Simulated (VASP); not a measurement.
# B8As9 (a cell with a defect) in VASP: notebook

The runs below take B8As9 (a cell with a defect) through single point, with PBEsol.

Program: VASP 6.6.1. These are calculated values, not measurements. Logs are shortened: lines on timing, memory, paths and dates and some standing lists are left out, and cuts for length are marked.

### Step 1. The cell of the first run

The cell holds a defect, 17 atoms: a = 9.536 Å, b = 4.768 Å, c = 4.768 Å, α = 90.00°, β = 90.00°, γ = 90.00°.

### Step 2. Single point, PBEsol, collinear spin

Contents of INCAR:

```
SYSTEM = B8As9
PREC = Accurate ; ENCUT = 420
EDIFF = 1E-6 ; ISMEAR = -1
SIGMA = 0.05 ; LREAL = .False.
LASPH = .True. ; NELM = 200
ALGO = Normal ; ISIF = 2
LWAVE = .False. ; LCHARG = .False.
ISPIN = 2 ; MAGMOM = 0 0.111 0 0.111 0 0.111 0 0.111 0 0.111 0.111 0.111 0 0 0 0.111 0.111
LORBIT = 11 ; GGA = PS
NELECT = 73.0 ; ISYM = 0
NBANDS = 52 ; GGA_COMPAT = .False.
```

Contents of KPOINTS:

```
Automatic mesh
0
Gamma
  1 1 1
  0.25 0.25 0.25
```

Contents of POSCAR:

```
B8As9
1.0
    9.5357640000      0.0000000000      0.0000000000
    0.0000000000      4.7678820000      0.0000000000
    0.0000000000      0.0000000000      4.7678820000
B As
8 9
Direct
    0.0057800000      0.9983820000      0.9945620000
    0.5010290000      0.9973080000      0.9980040000
    0.2492160000      0.4983330000      0.9988880000
    0.7448650000      0.4971690000      0.9978940000
    0.2533030000      0.9850170000      0.4978880000
    0.7532640000      0.9950180000      0.4961960000
    0.0087220000      0.5265720000      0.5065350000
    0.4958170000      0.5050420000      0.4985710000
    0.1215540000      0.2455190000      0.2706670000
    0.6264380000      0.2483840000      0.2452340000
    0.3762390000      0.7481190000      0.2558580000
    0.8769160000      0.7694260000      0.2442330000
    0.3729220000      0.2567210000      0.7462300000
    0.8668130000      0.2486670000      0.7482980000
    0.1373950000      0.7478670000      0.7448890000
    0.6244610000      0.7532510000      0.7539280000
    0.6276460000      0.8756360000      0.2485440000
```

Potentials or basis: VASP PAW PBE potentials, release 64 (B, As).

Launch:

```
$ cat potpaw_PBE.64/B/POTCAR potpaw_PBE.64/As/POTCAR > POTCAR
$ mpirun -np 1 vasp_std > vasp.out
```

OUTCAR:

```text
SYSTEM = B8As9
   PREC = Accurate
   ENCUT = 420
   EDIFF = 1E-6
   ISMEAR = -1
   LREAL = .False.
   LASPH = .True.
   NELM = 200
   ISIF = 2
   ISPIN = 2
   LORBIT = 11
   GGA = PS
   NELECT = 73.0
   ISYM = 0

 ion  position               nearest neighbor table
   1  0.006  0.998  0.995-  12 2.03   9 2.08  15 2.10  14 2.14
   2  0.501  0.997  0.998-  17 1.79  16 2.02  10 2.06  11 2.08  13 2.11
   3  0.249  0.498  0.999-  15 2.00  13 2.04  11 2.09   9 2.15
   4  0.745  0.497  0.998-  10 2.02  16 2.04  14 2.04  12 2.16  17 2.44
   5  0.253  0.985  0.498-  15 1.97  11 2.00   9 2.07  13 2.09
   6  0.753  0.995  0.496-  17 1.78  12 2.00  14 2.02  16 2.09  10 2.09
   7  0.009  0.527  0.507-  15 1.98   9 2.05  12 2.12  14 2.22
   8  0.496  0.505  0.499-  11 2.00  13 2.04  16 2.09  10 2.12  17 2.47
   9  0.122  0.246  0.271-   7 2.05   5 2.07   1 2.08   3 2.15
  10  0.626  0.248  0.245-  17 1.78   4 2.02   2 2.06   6 2.09   8 2.12
  11  0.376  0.748  0.256-   5 2.00   8 2.00   2 2.08   3 2.09  17 2.47
  12  0.877  0.769  0.244-   6 2.00   1 2.03   7 2.12   4 2.16  17 2.43
  13  0.373  0.257  0.746-   8 2.04   3 2.04   5 2.09   2 2.11
  14  0.867  0.249  0.748-   6 2.02   4 2.04   1 2.14   7 2.22
  15  0.137  0.748  0.745-   5 1.97   7 1.98   3 2.00   1 2.10
  16  0.624  0.753  0.754-   2 2.02   4 2.04   6 2.09   8 2.09  17 2.43  17 2.48
  17  0.628  0.876  0.249-   6 1.78  10 1.78   2 1.79  16 2.43  12 2.43   4 2.44  11 2.47   8 2.47
                            16 2.48

IMPORTANT INFORMATION: All symmetrisations will be switched off!
NOSYMM: (Re-)initialisation of all symmetry stuff for point group C_1.

----------------------------------------------------------------------------------------

                                     Primitive cell

  volume of cell :     216.7737

  direct lattice vectors                    reciprocal lattice vectors
     9.535764000  0.000000000  0.000000000     0.104868367  0.000000000  0.000000000
     0.000000000  4.767882000  0.000000000     0.000000000  0.209736734  0.000000000
     0.000000000  0.000000000  4.767882000     0.000000000  0.000000000  0.209736734

  length of vectors
     9.535764000  4.767882000  4.767882000     0.104868367  0.209736734  0.209736734

  position of ions in fractional coordinates (direct lattice)
     0.005780000  0.998382000  0.994562000
     0.501029000  0.997308000  0.998004000
     0.249216000  0.498333000  0.998888000
     0.744865000  0.497169000  0.997894000
     0.253303000  0.985017000  0.497888000
     0.753264000  0.995018000  0.496196000
[... 9 lines left out ...]
     0.624461000  0.753251000  0.753928000
     0.627646000  0.875636000  0.248544000

  ion indices of the primitive-cell ions
   primitive index   ion index
                 1           1
                 2           2
                 3           3
                 4           4
                 5           5
                 6           6
[... 9 lines left out ...]
                16          16
                17          17

----------------------------------------------------------------------------------------

 KPOINTS: Automatic mesh

Automatic generation of k-mesh.
 Grid dimensions read from file:
 generate k-points for:    1    1    1

 Generating k-lattice:

  Cartesian coordinates                     Fractional coordinates (reciprocal lattice)
     0.104868367  0.000000000  0.000000000     1.000000000  0.000000000  0.000000000
     0.000000000  0.209736734  0.000000000     0.000000000  1.000000000  0.000000000
     0.000000000  0.000000000  0.209736734     0.000000000  0.000000000  1.000000000

  Length of vectors
     0.104868367  0.209736734  0.209736734

  Shift w.r.t. Gamma in fractional coordinates (k-lattice)
     0.250000000  0.250000000  0.250000000

 Subroutine IBZKPT returns following result:
 ===========================================

 Found      4 irreducible k-points:

 Following reciprocal coordinates:
            Coordinates               Weight
  0.250000  0.250000  0.250000      2.000000
  0.250000 -0.250000  0.250000      2.000000
  0.250000 -0.250000 -0.250000      2.000000
  0.250000  0.250000 -0.250000      2.000000
   k-points           NKPTS =      4   k-points in BZ     NKDIM =      4   number of bands    NBANDS=     52
   number of dos      NEDOS =    301   number of ions     NIONS =     17
   total plane-waves  NPLWV =  65536
   dimension x,y,z NGX =    64 NGY =   32 NGZ =   32
   dimension x,y,z NGXF=   128 NGYF=   64 NGZF=   64
   ions per type =               8   9
   NGX,Y,Z   is equivalent  to a cutoff of  11.16, 11.16, 11.16 a.u.
   NGXF,Y,Z  is equivalent  to a cutoff of  22.32, 22.32, 22.32 a.u.
 SYSTEM =  B8As9
   PREC   = accura    normal or accurate (medium, high low for compatibility)
   ISTART =      0    job   : 0-new  1-cont  2-samecut
   ICHARG =      2    charge: 1-file 2-atom 10-const
   ISPIN  =      2    spin polarized calculation?
   LNONCOLLINEAR =      F non collinear calculations
   LSORBIT =      F    spin-orbit coupling
   LASPH  =      T    aspherical Exc in radial PAW
   ENCUT  =  420.0 eV  30.87 Ry    5.56 a.u.  15.93  7.97  7.97*2*pi/ulx,y,z
   NELM   =    200;   NELMIN=  2; NELMDL= -5     # of ELM steps
   EDIFF  = 0.1E-05   stopping-criterion for ELM
   LREAL  =      F    real-space projection
   EDIFFG = 0.1E-04   stopping-criterion for IOM
   NSW    =      0    number of steps for IOM
   IBRION =     -1    ionic relax: 0-MD 1-quasi-New 2-CG
   NFREE  =      0    steps in history (QN), initial steepest desc. (CG)
   ISIF   =      2    stress and relaxation
   ISYM   =      0    0-nonsym 1-usesym 2-fastsym
   POTIM  = 0.5000    time-step for ionic-motion
   TEBEG  =    0.0;   TEEND  =   0.0 temperature during run
   PSTRESS=    0.0 pullay stress
   NELECT =      73.0000    total number of electrons
   NUPDOWN=      -1.0000    fix difference up-down
   EMIN   =  10.00;   EMAX   =-10.00  energy-range for DOS
   EFERMI =   0.00;   METHOD = LEGACY
   ISMEAR =    -1;   SIGMA  =   0.05  broadening in eV -4-tet -1-fermi 0-gaus
   EFERMI_NEDOS =   21; number of points for ismear=-14 and -15
   IALGO  =     38    algorithm
   IMIX   =      4    mixing-type and parameters
     AMIX     =   0.40;   BMIX     =  1.00
     AMIX_MAG =   1.60;   BMIX_MAG =  1.00
  volume/ion in A,a.u.               =      12.75        86.05
  Fermi-wavevector in a.u.,A,eV,Ry     =   1.138974  2.152348 17.650303  1.297261
  Thomas-Fermi vector in A             =   2.275677
   LORBIT       =     11    0 simple, 1 ext, 2 COOP (PROOUT), +10 PAW based schemes
   GGA     = PS    functional components
   LHFCALC =     F    Hartree Fock is set to
   AEXX    =    0.0000 exact exchange contribution
   IVDW    =     0    specifies the selected vdW correction
   LEPSILON=     F    determine dielectric tensor
   LRPA    =     F    only Hartree local field effects (RPA)
 spin polarized calculation
  energy-cutoff  :      420.00
  volume of cell :      216.77
 maximum number of plane-waves:      4240
 NGX is ok and might be reduce to    64
   NGX = 31   NGY = 15   NGZ = 15

 number of electron      72.9999995 magnetization       0.0044070

 Free energy of the ion-electron system (eV)
  ---------------------------------------------------
  ext. energy  EPLUGINS =         0.00000000
  ---------------------------------------------------
  free energy    TOTEN  =       -50.81904890 eV

  energy without entropy =      -50.75094436  energy(sigma->0) =      -50.78499663

 E-fermi :   8.8138     XC(G=0): -11.3519

 val. band max:        8.7903099539   @ k =   0.2500   0.2500  -0.2500
 cond. band min:       8.8251896461   @ k =   0.2500  -0.2500  -0.2500
 fundamental gap:      0.0348796921
 Fermi energy:         8.8138478619

 spin component 1

 k-point     1 :       0.2500    0.2500    0.2500
  band No.  band energies     occupation
      1     -11.7145      1.00000
      2      -7.9595      1.00000
      3      -7.3266      1.00000
      4      -6.8739      1.00000
      5      -6.2557      1.00000
      6      -5.7163      1.00000
[... 40 lines left out ...]
     47      11.2552      0.00000
     48      11.6586      0.00000

 k-point     2 :       0.2500   -0.2500    0.2500
  band No.  band energies     occupation
      1     -11.7143      1.00000
      2      -7.9572      1.00000
      3      -7.3214      1.00000
      4      -6.9428      1.00000
      5      -6.1867      1.00000
      6      -5.6499      1.00000
[... 40 lines left out ...]
     47      11.2990      0.00000
     48      11.5337      0.00000

 k-point     3 :       0.2500   -0.2500   -0.2500
  band No.  band energies     occupation
      1     -11.7145      1.00000
      2      -7.9008      1.00000
      3      -7.5129      1.00000
      4      -6.6374      1.00000
      5      -6.3311      1.00000
      6      -5.7219      1.00000
[... 40 lines left out ...]
     47      11.3857      0.00000
     48      11.7049      0.00000

 k-point     4 :       0.2500    0.2500   -0.2500
  band No.  band energies     occupation
      1     -11.7143      1.00000
      2      -7.9126      1.00000
      3      -7.5052      1.00000
      4      -6.6537      1.00000
      5      -6.3222      1.00000
      6      -5.6951      1.00000
[... 40 lines left out ...]
     47      11.4351      0.00000
     48      11.6454      0.00000
 Fermi energy:         8.8138478619

 spin component 2

 k-point     1 :       0.2500    0.2500    0.2500
  band No.  band energies     occupation
      1     -11.7142      1.00000
      2      -7.9592      1.00000
      3      -7.3263      1.00000
      4      -6.8737      1.00000
      5      -6.2554      1.00000
      6      -5.7161      1.00000
[... 40 lines left out ...]
     47      11.2556      0.00000
     48      11.6589      0.00000

 k-point     2 :       0.2500   -0.2500    0.2500
  band No.  band energies     occupation
      1     -11.7141      1.00000
      2      -7.9569      1.00000
      3      -7.3212      1.00000
      4      -6.9425      1.00000
      5      -6.1864      1.00000
      6      -5.6497      1.00000
[... 40 lines left out ...]
     47      11.2994      0.00000
     48      11.5341      0.00000

 k-point     3 :       0.2500   -0.2500   -0.2500
  band No.  band energies     occupation
      1     -11.7143      1.00000
      2      -7.9006      1.00000
      3      -7.5127      1.00000
      4      -6.6372      1.00000
      5      -6.3308      1.00000
      6      -5.7217      1.00000
[... 40 lines left out ...]
     47      11.3861      0.00000
     48      11.7052      0.00000

 k-point     4 :       0.2500    0.2500   -0.2500
  band No.  band energies     occupation
      1     -11.7141      1.00000
      2      -7.9123      1.00000
      3      -7.5049      1.00000
      4      -6.6535      1.00000
      5      -6.3220      1.00000
      6      -5.6949      1.00000
[... 40 lines left out ...]
     47      11.4354      0.00000
     48      11.6458      0.00000
 [bands above 48 left out]

------------------------ aborting loop because EDIFF is reached ----------------------------------------

  FORCE on cell =-STRESS in cart. coord.  units (eV):
  Direction    XX          YY          ZZ          XY          YZ          ZX
  --------------------------------------------------------------------------------------
  -------------------------------------------------------------------------------------
  Total       79.1013536    105.5183172     83.2547384     -0.5099881      0.3971433     10.5852938
  in kB      584.6393008    779.8874783    615.3370309     -3.7693299      2.9352921     78.2360665
  external PRESSURE =     659.9546033 kB  Pullay stress =       0.0000000 kB

 VOLUME and BASIS-vectors are now :
 -----------------------------------------------------------------------------
  energy-cutoff  :      420.00
  volume of cell :      216.77
      direct lattice vectors                 reciprocal lattice vectors
     9.535764000  0.000000000  0.000000000     0.104868367  0.000000000  0.000000000
     0.000000000  4.767882000  0.000000000     0.000000000  0.209736734  0.000000000
     0.000000000  0.000000000  4.767882000     0.000000000  0.000000000  0.209736734

 POSITION                                       TOTAL-FORCE (eV/Angst)
 -----------------------------------------------------------------------------------
      0.05512      4.76017      4.74195         0.179613      0.487471     -0.066630
      4.77769      4.75505      4.75837        -5.536616      1.303650     -4.404118
      2.37646      2.37599      4.76258        -0.151620     -0.493219      0.793883
      7.10286      2.37044      4.75784         0.648088     -0.492232      0.089314
      2.41544      4.69644      2.37387        -0.120064      1.132612      0.006568
      7.18295      4.74413      2.36580         5.223033      1.052441      4.675301
[... 9 lines left out ...]
      5.95471      3.59141      3.59464        -0.314254     -2.384030     -0.868619
      5.98508      4.17493      1.18503        -0.136423    -22.513894      0.529928
 -----------------------------------------------------------------------------------
    total drift:                                0.000242     -0.000036     -0.000262

  FREE ENERGIE OF THE ION-ELECTRON SYSTEM (eV)
  ---------------------------------------------------
  free  energy   TOTEN  =       -50.8190488999 eV

  energy  without entropy=      -50.7509443638  energy(sigma->0) =      -50.78499663

 total charge

# of ion       s       p       d       tot
------------------------------------------
    1        0.694   1.187   0.000   1.880
    2        0.754   1.322   0.000   2.076
    3        0.687   1.218   0.000   1.906
    4        0.715   1.204   0.000   1.920
    5        0.695   1.266   0.000   1.961
    6        0.755   1.362   0.000   2.117
[... 9 lines left out ...]
   16        1.239   1.671   0.200   3.110
   17        1.340   2.067   0.406   3.813
--------------------------------------------------
tot         16.857  25.732   1.755  44.343

 magnetization (x)

# of ion       s       p       d       tot
------------------------------------------
    1        0.000   0.000   0.000   0.000
    2        0.000   0.000   0.000   0.000
    3        0.000   0.000   0.000   0.000
    4        0.000   0.000   0.000   0.000
    5        0.000   0.000   0.000   0.000
    6        0.000   0.000   0.000   0.000
[... 9 lines left out ...]
   16        0.000  -0.000   0.000   0.000
   17        0.000   0.000   0.000   0.000
--------------------------------------------------
tot          0.000   0.000   0.000   0.001
```

Run time: 1.9 min. Hardware: 1 thread of Intel Xeon 8481C, shared host; peak memory 0.3 GiB.

Results:

```yaml
Free_energy: -50.8190 eV
Largest_force: 25.663 eV/Å
Net_moment: 0.00 μB per cell
Valence_electrons_inside_the_program's_atomic_spheres: B 1.88, 2.08, 1.91, 1.92, 1.96, 2.12 (each value once); As 3.01, 3.44, 3.10, 3.08, 3.03, 3.00, 3.11, 3.81 (each value once)
```

Forces in eV/Å, atoms in the order of the input:
```
B     0.180   0.487  -0.067
B    -5.537   1.304  -4.404
B    -0.152  -0.493   0.794
B     0.648  -0.492   0.089
B    -0.120   1.133   0.007
B     5.223   1.052   4.675
B    -0.824  -1.064  -0.327
B     0.432  -0.985   0.598
As    0.296  -0.081  -1.135
As   -0.673  25.654   0.017
As   -3.229  -0.632  -1.056
As    3.855  -1.610   0.084
As    0.095  -0.539   0.074
As    1.348   0.675   0.098
As   -1.092   0.490   0.892
As   -0.314  -2.384  -0.869
As   -0.136 -22.514   0.530
```

Caveat: the k points lie up to 0.66 Å⁻¹ apart; the cell carries a net charge on a neutralising background, which shifts energy and pressure; the cell is charged against a uniform background, so pressure and absolute levels hang on convention; the PAW data sets were made with another functional, which shifts forces and pressure a little.

### Step 3. Single point, PBEsol, collinear spin

Contents of INCAR:

```
SYSTEM = B8As9
PREC = Accurate
ENCUT = 420
EDIFF = 1E-6
ISMEAR = -1
SIGMA = 0.05
LREAL = .FALSE.
LASPH = .TRUE.
NELM = 200
ALGO = Normal
ISIF = 2
LWAVE = .FALSE.
LCHARG = .FALSE.
ISPIN = 2
MAGMOM = 0 0.111 0 0.111 0 0.111 0 0.111 0 0.111 0.111 0.111 0 0 0 0.111 0.111
LORBIT = 11
GGA = PS
NBANDS = 52
NELECT = 71.0
GGA_COMPAT = .FALSE.
```

Contents of KPOINTS:

```
Automatic mesh
0
G
  2 2 1
  0 0 0
```

POSCAR is that of step 2.

Potentials or basis: VASP PAW PBE potentials, release 64 (B, As).

Launch:

```
$ cat potpaw_PBE.64/B/POTCAR potpaw_PBE.64/As/POTCAR > POTCAR
$ mpirun -np 1 vasp_std > vasp.out
```

Wall time 1.8 min (1 thread of Intel Xeon (Emerald Rapids), shared host); peak memory 0.31 GiB.

The run converged. Its results:

| Item | Value |
| --- | --- |
| Free energy | -71.3498 eV |
| Largest force | 26.205 eV/Å |
| Net moment | 0.00 μB per cell |
| Valence electrons inside the program's atomic spheres | B 1.83, 2.03, 1.86, 1.87, 1.91, 2.06, 1.84 (each value once); As 2.95, 3.40, 3.05, 3.02, 2.97, 2.94, 3.04, 3.73 (each value once) |

Forces on the atoms (eV/Å):
```
B    -0.043   0.446  -0.128
B    -5.840   1.818  -4.503
B     0.220  -0.226   0.921
B     0.545  -0.466   0.146
B     0.164   1.023   0.183
B     5.068   2.007   4.955
B    -1.386  -1.093  -0.473
B     0.377  -0.949   0.592
As    0.362   0.000  -1.224
As   -0.405  26.201   0.195
As   -3.381  -0.634  -0.940
As    3.766  -1.640   0.049
As    0.659  -0.708  -0.180
As    1.244   0.515   0.107
As   -1.041   0.477   1.126
As   -0.161  -2.317  -0.918
As   -0.148 -24.455   0.091
```

Levels at points of the mesh, in eV from the Fermi level:
Spin up:
```
           k point  band 33  band 34  band 35  band 36  band 37  band 38
(0.00, 0.00, 0.00)    -1.76    -1.30    -0.73    -0.58    -0.25    -0.06
(0.50, 0.00, 0.00)    -2.36    -1.76    -0.88    -0.01     0.15     0.54
(0.00, 0.50, 0.00)    -2.17    -0.45    -0.15     0.05     0.82     1.46
(0.50, 0.50, 0.00)    -1.67     0.06     0.56     0.90     1.25     1.41
```
Spin down:
| k point | band 32 | band 33 | band 34 | band 35 | band 36 | band 37 | band 38 | band 39 |
| --- | --- | --- | --- | --- | --- | --- | --- | --- |
| (0.00, 0.00, 0.00) | -1.82 | -1.76 | -1.30 | -0.73 | -0.58 | -0.25 | -0.06 | 0.08 |
| (0.50, 0.00, 0.00) | -2.59 | -2.36 | -1.76 | -0.88 | -0.01 | 0.15 | 0.54 | 0.81 |
| (0.00, 0.50, 0.00) | -3.19 | -2.17 | -0.45 | -0.15 | 0.05 | 0.82 | 1.46 | 1.96 |
| (0.50, 0.50, 0.00) | -3.37 | -1.67 | 0.06 | 0.56 | 0.90 | 1.25 | 1.41 | 1.71 |

Caveat: the k points lie up to 1.32 Å⁻¹ apart, too coarse for converged energies, forces and pressures; the cell carries a net charge on a neutralising background, which shifts energy and pressure; the cell is charged against a uniform background, so pressure and absolute levels hang on convention; the PAW data sets were made with another functional, which shifts forces and pressure a little.
